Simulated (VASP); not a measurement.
# ZrC (P6_3/mmc) in VASP: further runs

ZrC is run at these levels: PBEsol; tasks: single point, relaxation of cell and atoms.

All numbers are computed with VASP 6.6.1; they aren't measurements. Logs are shortened: lines on timing, memory, paths and dates and some standing lists are left out, and cuts for length are marked.

**1. The cell of the first run**

It takes space group P6_3/mmc (No. 194, hexagonal). Conventional cell: a = 3.337 Å, b = 3.337 Å, c = 5.276 Å, α = 90.00°, β = 90.00°, γ = 120.00°. Zr (site symmetry -6m2) has 6 C at 2.34 Å within 3.1 Å. Within 3.1 Å of C (site symmetry -3m) lie 6 Zr at 2.34 Å and 2 C at 2.64 Å.

**2. Single point, PBEsol**

File INCAR:

```
SYSTEM = ZrC
PREC     = Accurate       ! precision mode
ENCUT    = 600            ! plane-wave cutoff, eV
EDIFF    = 1E-6           ! SCF threshold, eV
ISMEAR   = 0              ! smearing method
SIGMA    = 0.1            ! smearing width, eV
LREAL    = .FALSE.        ! projectors in reciprocal space
LASPH    = .TRUE.         ! aspherical terms in the spheres
NELM     = 120            ! most SCF steps
ALGO     = Normal         ! electronic algorithm
ISIF     = 2              ! what is computed and relaxed
LWAVE    = .FALSE.        ! write WAVECAR
LCHARG   = .TRUE.         ! write CHGCAR
GGA      = PS             ! functional
LELF     = .TRUE.         ! ELF
LVHAR    = .TRUE.       
NBANDS   = 24             ! bands
GGA_COMPAT= .FALSE.
```

File KPOINTS:

```
Automatic mesh
0
G
  6 6 4
  0 0 0
```

File POSCAR:

```
ZrC
1.0
    3.3374176340      0.0000000000      0.0000000000
   -1.6687088170      2.8902884541      0.0000000000
    0.0000000000      0.0000000000      5.2761098835
Zr C
2 2
Direct
    0.6666666667      0.3333333333      0.7500000000
    0.3333333333      0.6666666667      0.2500000000
    0.0000000000      0.0000000000      0.0000000000
    0.0000000000      0.0000000000      0.5000000000
```

Potentials or basis: VASP PAW PBE potentials, release 64 (Zr_sv, C).

Run with:

```
> cat potpaw_PBE.64/Zr_sv/POTCAR potpaw_PBE.64/C/POTCAR > POTCAR
> mpirun -np 1 vasp_std > vasp.out
```

OUTCAR:

```text
SYSTEM = ZrC
   PREC = Accurate
   ENCUT = 600
   EDIFF = 1E-6
   ISMEAR = 0
   LREAL = .FALSE.
   LASPH = .TRUE.
   NELM = 120
   ISIF = 2
   GGA = PS

 ion  position               nearest neighbor table
   1  0.667  0.333  0.750-   3 2.34   4 2.34   3 2.34   4 2.34   3 2.34   4 2.34   2 3.27   2 3.27
                             2 3.27   2 3.27   2 3.27   2 3.27
   2  0.333  0.667  0.250-   3 2.34   4 2.34   3 2.34   4 2.34   3 2.34   4 2.34   1 3.27   1 3.27
                             1 3.27   1 3.27   1 3.27   1 3.27
   3  0.000  0.000  0.000-   1 2.34   2 2.34   1 2.34   2 2.34   1 2.34   2 2.34
   4  0.000  0.000  0.500-   1 2.34   2 2.34   1 2.34   2 2.34   1 2.34   2 2.34

  LATTYP: Found a hexagonal cell.
 ALAT       =     3.3374176340
 C/A-ratio  =     1.5808959088

  Lattice vectors:

 A1 = (   3.3374176340,   0.0000000000,   0.0000000000)
 A2 = (  -1.6687088170,   2.8902884541,   0.0000000000)
 A3 = (   0.0000000000,   0.0000000000,   5.2761098835)

Analysis of symmetry for initial positions (statically):
=====================================================================
 Subroutine PRICEL returns:
 Original cell was already a primitive cell.

 Routine SETGRP: Setting up the symmetry group for a
 hexagonal supercell.

 Subroutine GETGRP returns: Found 24 space group operations
 (whereof 12 operations were pure point group operations)
 out of a pool of 24 trial point group operations.

The static configuration has the point symmetry D_3d.
 The point group associated with its full space group is D_6h.

Analysis of symmetry for dynamics (positions and initial velocities):
=====================================================================
 Subroutine PRICEL returns:
 Original cell was already a primitive cell.

 Routine SETGRP: Setting up the symmetry group for a
 hexagonal supercell.

 Subroutine GETGRP returns: Found 24 space group operations
 (whereof 12 operations were pure point group operations)
 out of a pool of 24 trial point group operations.

The dynamic configuration has the point symmetry D_3d.
 The point group associated with its full space group is D_6h.

 Subroutine INISYM returns: Found 24 space group operations
 (whereof 12 operations are pure point group operations),
 and found     1 'primitive' translations

----------------------------------------------------------------------------------------

                                     Primitive cell

  volume of cell :      50.8939
[... 88 lines left out ...]
   NELM   =    120;   NELMIN=  2; NELMDL= -5     # of ELM steps
   EDIFF  = 0.1E-05   stopping-criterion for ELM
   LREAL  =      F    real-space projection
   EDIFFG = 0.1E-04   stopping-criterion for IOM
   NSW    =      0    number of steps for IOM
   IBRION =     -1    ionic relax: 0-MD 1-quasi-New 2-CG
   NFREE  =      0    steps in history (QN), initial steepest desc. (CG)
   ISIF   =      2    stress and relaxation
   ISYM   =      2    0-nonsym 1-usesym 2-fastsym
   POTIM  = 0.5000    time-step for ionic-motion
   TEBEG  =    0.0;   TEEND  =   0.0 temperature during run
   PSTRESS=    0.0 pullay stress
   NELECT =      32.0000    total number of electrons
   NUPDOWN=      -1.0000    fix difference up-down
   EMIN   =  10.00;   EMAX   =-10.00  energy-range for DOS
   EFERMI =   0.00;   METHOD = LEGACY
   ISMEAR =     0;   SIGMA  =   0.10  broadening in eV -4-tet -1-fermi 0-gaus
   EFERMI_NEDOS =   21; number of points for ismear=-14 and -15
   IALGO  =     38    algorithm
   IMIX   =      4    mixing-type and parameters
     AMIX     =   0.40;   BMIX     =  1.00
     AMIX_MAG =   1.60;   BMIX_MAG =  1.00
  volume/ion in A,a.u.               =      12.72        85.86
  Fermi-wavevector in a.u.,A,eV,Ry     =   1.402500  2.650341 26.762756  1.967007
  Thomas-Fermi vector in A             =   2.525256
   LORBIT       =      0    0 simple, 1 ext, 2 COOP (PROOUT), +10 PAW based schemes
   GGA     = PS    functional components
   LHFCALC =     F    Hartree Fock is set to
   AEXX    =    0.0000 exact exchange contribution
   IVDW    =     0    specifies the selected vdW correction
   LEPSILON=     F    determine dielectric tensor
   LRPA    =     F    only Hartree local field effects (RPA)
 non-spin polarized calculation
 Gauss-broadening in eV      SIGMA  =   0.10
  energy-cutoff  :      600.00
  volume of cell :       50.89
 maximum number of plane-waves:      1725
 NGX is ok and might be reduce to    28
   NGX = 13   NGY = 13   NGZ = 21

 number of electron      32.0000000 magnetization

 Free energy of the ion-electron system (eV)
  ---------------------------------------------------
  ext. energy  EPLUGINS =         0.00000000
  ---------------------------------------------------
  free energy    TOTEN  =       -40.51334301 eV

  energy without entropy =      -40.50802859  energy(sigma->0) =      -40.51068580

 E-fermi :   9.6968     XC(G=0): -12.3750

 val. band max:        9.6521465555   @ k =   0.1667   0.1667   0.2500
 cond. band min:       9.8004229517   @ k =   0.1667  -0.0000   0.0000
 fundamental gap:      0.1482763961
 Fermi energy:         9.6968432482

 k-point     1 :       0.0000    0.0000    0.0000
  band No.  band energies     occupation
      1     -38.0937      2.00000
      2     -37.9660      2.00000
      3     -16.7546      2.00000
      4     -15.9572      2.00000
      5     -15.9572      2.00000
      6     -15.8554      2.00000
[... 556 lines left out ...]
     23      16.8808      0.00000
     24      16.8809      0.00000

------------------------ aborting loop because EDIFF is reached ----------------------------------------

  FORCE on cell =-STRESS in cart. coord.  units (eV):
  Direction    XX          YY          ZZ          XY          YZ          ZX
  --------------------------------------------------------------------------------------
  -------------------------------------------------------------------------------------
  Total        0.0301566      0.0301566      0.0339793      0.0000000     -0.0000000      0.0000000
  in kB        0.9493511      0.9493511      1.0696935      0.0000000     -0.0000000      0.0000000
  external PRESSURE =       0.9894652 kB  Pullay stress =       0.0000000 kB

 VOLUME and BASIS-vectors are now :
 -----------------------------------------------------------------------------
  energy-cutoff  :      600.00
  volume of cell :       50.89
      direct lattice vectors                 reciprocal lattice vectors
     3.337417634  0.000000000  0.000000000     0.299632863  0.172993114  0.000000000
    -1.668708817  2.890288454  0.000000000     0.000000000  0.345986228  0.000000000
     0.000000000  0.000000000  5.276109884     0.000000000  0.000000000  0.189533581

 POSITION                                       TOTAL-FORCE (eV/Angst)
 -----------------------------------------------------------------------------------
      1.66871      0.96343      3.95708         0.000000      0.000000      0.000000
     -0.00000      1.92686      1.31903         0.000000     -0.000000      0.000000
      0.00000      0.00000      0.00000         0.000000      0.000000      0.000000
      0.00000      0.00000      2.63805        -0.000000      0.000000      0.000000
 -----------------------------------------------------------------------------------
    total drift:                               -0.000000      0.000000     -0.000000

  FREE ENERGIE OF THE ION-ELECTRON SYSTEM (eV)
  ---------------------------------------------------
  free  energy   TOTEN  =       -40.5133430133 eV

  energy  without entropy=      -40.5080285898  energy(sigma->0) =      -40.51068580
```

Run time: 30 s. Hardware: 1 thread of AMD EPYC 7R13 (Zen 3), shared host; peak memory 0.15 GiB.

Results:

| Property | Result |
| --- | --- |
| Free energy | -40.5133 eV |
| Pressure | 0.1 GPa |
| Band gap on the k mesh | zero (bands 16 and 17 overlap by 1.23 eV) |

Levels at points of the mesh, in eV from the Fermi level:
```
           k point  band 13  band 14  band 15  band 16  band 17  band 18  band 19  band 20
(0.00, 0.00, 0.00)    -2.50    -0.76    -0.76     1.19     1.57     1.57     2.08     2.08
(0.50, 0.00, 0.00)    -2.95    -2.62    -1.23    -0.35     1.78     4.61     4.71     4.76
(0.00, 0.00, 0.50)    -2.11    -2.11    -2.11    -2.11     3.82     3.82     3.82     3.82
(0.50, 0.00, 0.50)    -2.55    -2.55    -1.79    -1.79     1.81     1.81     4.60     4.60
```

Caveat: the k points lie up to 0.36 Å⁻¹ apart, too coarse for converged energies and pressures of a metal; the PAW data sets were made with another functional, which shifts forces and pressure a little.

**3. Single point, PBEsol**

This run uses another cell than the first one, of 12.27 Å³/atom.

File INCAR:

```
  ALGO = Normal
  EDIFF = 1E-6
  ENCUT = 600
  GGA = PS
  GGA_COMPAT = False
  ISIF = 2
  ISMEAR = 0
  LASPH = True
  LCHARG = False
  LREAL = False
  LWAVE = False
  NBANDS = 24
  NELM = 120
  PREC = Accurate
  SIGMA = 0.1
```

File KPOINTS:

```
k-points
0
Gamma
  6 6 4
```

File POSCAR:

```
ZrC
1.0
    3.2060389423      0.0000000000      0.0000000000
   -1.6030194712      2.7765111696      0.0000000000
    0.0000000000      0.0000000000      5.5131287332
Zr C
2 2
Direct
    0.6666666667      0.3333333333      0.7500035661
    0.3333333333      0.6666666667      0.2499964339
    0.0000000000      0.0000000000      0.0000000000
    0.0000000000      0.0000000000      0.5000000000
```

Potentials or basis: VASP PAW PBE potentials, release 64 (Zr_sv, C).

Run with:

```
> cat potpaw_PBE.64/Zr_sv/POTCAR potpaw_PBE.64/C/POTCAR > POTCAR
> mpirun -np 1 vasp_std > vasp.out
```

OUTCAR:

```text
EDIFF = 1E-6
   ENCUT = 600
   GGA = PS
   ISIF = 2
   ISMEAR = 0
   LASPH = True
   LREAL = False
   NELM = 120
   PREC = Accurate

 ion  position               nearest neighbor table
   1  0.667  0.333  0.750-   3 2.31   3 2.31   3 2.31   4 2.31   4 2.31   4 2.31   2 3.32   2 3.32
                             2 3.32   2 3.32   2 3.32   2 3.32
   2  0.333  0.667  0.250-   3 2.31   3 2.31   3 2.31   4 2.31   4 2.31   4 2.31   1 3.32   1 3.32
                             1 3.32   1 3.32   1 3.32   1 3.32
   3  0.000  0.000  0.000-   1 2.31   2 2.31   1 2.31   2 2.31   1 2.31   2 2.31
   4  0.000  0.000  0.500-   1 2.31   2 2.31   1 2.31   2 2.31   1 2.31   2 2.31

  LATTYP: Found a hexagonal cell.
 ALAT       =     3.2060389423
 C/A-ratio  =     1.7196075383

  Lattice vectors:

 A1 = (   3.2060389423,   0.0000000000,   0.0000000000)
 A2 = (  -1.6030194712,   2.7765111696,   0.0000000000)
 A3 = (   0.0000000000,   0.0000000000,   5.5131287332)

Analysis of symmetry for initial positions (statically):
[... 174 lines left out ...]

  energy without entropy =      -40.26187272  energy(sigma->0) =      -40.26669775

 E-fermi :  10.2613     XC(G=0): -12.5572

 val. band max:       10.2258372860   @ k =   0.1667   0.0000   0.0000
 cond. band min:      10.3026885478   @ k =   0.3333   0.1667   0.0000
 fundamental gap:      0.0768512619
 Fermi energy:        10.2613015349

 k-point     1 :       0.0000    0.0000    0.0000
  band No.  band energies     occupation
      1     -37.5649      2.00000
      2     -37.4556      2.00000
      3     -16.2669      2.00000
      4     -15.3156      2.00000
      5     -15.3156      2.00000
      6     -15.2947      2.00000
[... 637 lines left out ...]
     23      17.7275      0.00000
     24      17.7276      0.00000

------------------------ aborting loop because EDIFF is reached ----------------------------------------

  FORCE on cell =-STRESS in cart. coord.  units (eV):
  Direction    XX          YY          ZZ          XY          YZ          ZX
  --------------------------------------------------------------------------------------
  -------------------------------------------------------------------------------------
  Total        4.9918126      4.9918126     -1.8069718     -0.0000000      0.0000000      0.0000000
  in kB      162.9680622    162.9680622    -58.9923381     -0.0000000      0.0000000      0.0000000
  external PRESSURE =      88.9812621 kB  Pullay stress =       0.0000000 kB

 VOLUME and BASIS-vectors are now :
 -----------------------------------------------------------------------------
  energy-cutoff  :      600.00
  volume of cell :       49.08
      direct lattice vectors                 reciprocal lattice vectors
     3.206038942  0.000000000  0.000000000     0.311911370  0.180082114  0.000000000
    -1.603019471  2.776511170  0.000000000     0.000000000  0.360164227  0.000000000
     0.000000000  0.000000000  5.513128733     0.000000000  0.000000000  0.181385208

 POSITION                                       TOTAL-FORCE (eV/Angst)
 -----------------------------------------------------------------------------------
      1.60302      0.92550      4.13487         0.000000      0.000000     -0.000739
     -0.00000      1.85101      1.37826        -0.000000     -0.000000      0.000739
      0.00000      0.00000      0.00000         0.000000      0.000000     -0.000000
      0.00000      0.00000      2.75656         0.000000      0.000000     -0.000000
 -----------------------------------------------------------------------------------
    total drift:                                0.000000     -0.000000     -0.000000

  FREE ENERGIE OF THE ION-ELECTRON SYSTEM (eV)
  ---------------------------------------------------
  free  energy   TOTEN  =       -40.2715227805 eV

  energy  without entropy=      -40.2618727205  energy(sigma->0) =      -40.26669775
```

stdout:

```text
POSCAR found type information on POSCAR ZrC
 POSCAR found :  2 types and       4 ions
 scaLAPACK will be used
 -----------------------------------------------------------------------------
|                                                                             |
|                                                                             |
|     You enforced a specific xc type in the INCAR file but a different       |
|     I HOPE YOU KNOW WHAT YOU ARE DOING!                                     |
|                                                                             |
 -----------------------------------------------------------------------------

 LDA part: xc-table for (Slater+PW92), standard interpolation
 POSCAR, INCAR and KPOINTS ok, starting setup
 FFT: planning ... GRIDC
 FFT: planning ... GRID_SOFT
 FFT: planning ... GRID
 WAVECAR not read
 entering main loop
```

Wall time 34 s (1 thread of AMD EPYC 7R13 (Zen 3), shared host); peak memory 0.16 GiB.

What came out:

* Free energy: -40.2715 eV
* Pressure: 8.9 GPa
* Band gap on the k mesh: zero (bands 16 and 17 overlap by 0.54 eV)

Caveat: the k points lie up to 0.38 Å⁻¹ apart, too coarse for converged energies and pressures of a metal; the PAW data sets were made with another functional, which shifts forces and pressure a little.

**4. Relaxation of cell and atoms, PBEsol**

This run uses another cell than the first one, of 12.27 Å³/atom.

File INCAR:

```
  PREC = Accurate
  ENCUT = 600
  EDIFF = 1E-7
  ISMEAR = 0
  SIGMA = 0.1
  LREAL = False
  LASPH = True
  NELM = 120
  ALGO = Normal
  ISIF = 3
  LWAVE = False
  LCHARG = False
  GGA = PS
  IBRION = 2
  NSW = 80
  EDIFFG = -0.05
  GGA_COMPAT = False
  NELMIN = 4
```

File KPOINTS:

```
regular mesh
0
Gamma
  6 6 4
```

POSCAR is that of step 3.

Run with:

```
> cat potpaw_PBE.64/Zr_sv/POTCAR potpaw_PBE.64/C/POTCAR > POTCAR
> mpirun -np 1 vasp_std > vasp.out
```

Wall time 2.1 min (1 thread of AMD EPYC 7R13 (Zen 3), shared host); peak memory 0.18 GiB.

It converged, with:

* Free energy: -40.5114 eV
* Relaxed volume: 12.74 Å³/atom
* Relaxed cell: a = 3.340 Å, b = 3.340 Å, c = 5.274 Å, α = 90.00°, β = 90.00°, γ = 120.00°
* Space group after relaxing (to 0.1 Å): P6_3/mmc (No. 194)
* Energy gained by relaxing: 60.0 meV/atom
* Ionic steps: 5
* Pressure after relaxing: -0.2 GPa
* Band gap on the k mesh: zero (bands 16 and 17 overlap by 1.24 eV)

Stress tensor (GPa, compression positive):
```
-0.28  0.00  0.00
 0.00 -0.28  0.00
 0.00  0.00  0.01
```

Step by step:
| step | energy change (eV) | largest force (eV/Å) | pressure (GPa) | volume (Å³) |
| --- | --- | --- | --- | --- |
| 1 | 0.0000 | 0.0007 | 8.89 | 49.08 |
| 2 | -0.1201 | 0.0003 | -12.00 | 53.96 |
| 3 | -0.1898 | 0.0000 | -4.93 | 52.06 |
| 4 | -0.2294 | 0.0002 | 2.19 | 50.43 |
| 5 | -0.2399 | 0.0001 | -0.18 | 50.95 |

Final structure:
```cif
data_structure
_symmetry_space_group_name_H-M 'P 1'
_symmetry_Int_Tables_number 1
_cell_length_a 3.3399
_cell_length_b 3.3399
_cell_length_c 5.2743
_cell_angle_alpha 90.000
_cell_angle_beta 90.000
_cell_angle_gamma 120.000
_cell_volume 50.95
loop_
_atom_site_label
_atom_site_type_symbol
_atom_site_fract_x
_atom_site_fract_y
_atom_site_fract_z
_atom_site_occupancy
Zr1 Zr 0.66667 0.33333 0.75000 1
Zr2 Zr 0.33333 0.66667 0.25000 1
C1 C 0.00000 0.00000 0.00000 1
C2 C 0.00000 0.00000 0.50000 1
```

Levels at points of the mesh, in eV from the Fermi level:
```csv
k point,band 14,band 15,band 16,band 17,band 18,band 19
"(0.00, 0.00, 0.00)",-0.76,-0.76,1.20,1.57,1.57,2.07
"(0.50, 0.00, 0.00)",-2.61,-1.22,-0.35,1.79,4.61,4.70
"(0.00, 0.00, 0.50)",-2.12,-2.12,-2.12,3.82,3.82,3.82
"(0.50, 0.00, 0.50)",-2.55,-1.79,-1.79,1.81,1.81,4.58
```

Caveat: the k points lie up to 0.36 Å⁻¹ apart in the final cell, too coarse for converged energies and pressures of a metal; the PAW data sets were made with another functional, which shifts forces and pressure a little.

**5. Overview**

| task | cell | gap on the mesh (eV) | pressure (GPa) |
| --- | --- | --- | --- |
| single point | a = 3.337, b = 3.337, c = 5.276 Å, angles 90.0, 90.0, 120.0°, 4 atoms | none | 0.1 |
| single point | a = 3.206, b = 3.206, c = 5.513 Å, angles 90.0, 90.0, 120.0°, 4 atoms | none | 8.9 |
| relaxation of cell and atoms | relaxed from a = 3.206, b = 3.206, c = 5.513 Å, angles 90.0, 90.0, 120.0°, 4 atoms | none | -0.2 |

Alike in all rows: level PBEsol; potentials or basis VASP PAW PBE potentials, release 64 (Zr_sv, C); no spin polarisation; k mesh 6 × 6 × 4; cutoff (eV) 600; smearing gaussian 0.1 eV.

Caveats: all runs use coarse meshes; the PAW data sets were made with another functional, which shifts forces and pressure a little.

Absolute energies hang on the potentials; compare differences alone.

The gap in the log of VASP goes by the Fermi energy; the results here count the filled bands.